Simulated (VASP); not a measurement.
Input of a VASP 6.6.1 run:

INCAR

```
SYSTEM = HoS4
ALGO = Normal
EDIFF = 1E-7
EDIFFG = -0.01
ENCUT = 500
GGA = PE
GGA_COMPAT = .FALSE.
IBRION = 2
ISIF = 3
ISMEAR = 0
LASPH = .TRUE.
LCHARG = .FALSE.
LMAXMIX = 6
LREAL = .FALSE.
LWAVE = .FALSE.
NELM = 200
NELMIN = 4
NSW = 100
PREC = Accurate
SIGMA = 0.1
```

KPOINTS

```
k-points
0
G
  8 8 8
  0 0 0
```

File POSCAR:

```
HoS4
1.0
    4.8460354358      0.0000000000      0.0000000000
    0.0000000000      4.8460354358      0.0000000000
    0.0000000000      0.0000000000      4.8460354358
Ho S
1 4
Direct
    0.0000000000      0.0000000000      0.0000000000
    0.3088886733      0.3088886733      0.3088886733
    0.6911113267      0.6911113267      0.3088886733
    0.3088886733      0.6911113267      0.6911113267
    0.6911113267      0.3088886733      0.6911113267
```

Potentials or basis: VASP PAW PBE potentials, release 64 (Ho_3, S), 4f in core.

Launch:

```bash
$ cat potpaw_PBE.64/Ho_3/POTCAR potpaw_PBE.64/S/POTCAR > POTCAR
$ mpirun -np 1 vasp_std > vasp.out
```

Question: Predict the relaxed volume.

Answer: 22.59 Å³/atom.

Question: Predict the band gap on the k mesh.

Answer: Zero (an odd number of electrons rules out a gap without spin polarisation).

The path:
```
step  energy change (eV)  largest force (eV/Å)  pressure (GPa)  volume (Å³)
   1              0.0000                0.0191           -0.36       113.80
   2             -0.0010                0.0248            0.01       112.97
   3             -0.0010                0.0247            0.02       112.96
   4             -0.0011                0.0055            0.01       112.94
```

Caveat: spin-orbit coupling is left out, which moves the levels of the heavy elements; the 4f electrons are frozen in the core, so they carry no moment and show no levels; an odd number of electrons without spin polarisation forces a metal; a magnetic or distorted state may lie lower; the run has no spin polarisation. Spin polarisation is off, so any magnetic state and its effect on volume and gap are missing.

Cost: the PBE cell relaxation behind this (5 atoms in its input) needed 2.2 min of wall time on one MPI rank of Intel Xeon Platinum 8375C (Ice Lake). The host was shared with other jobs.
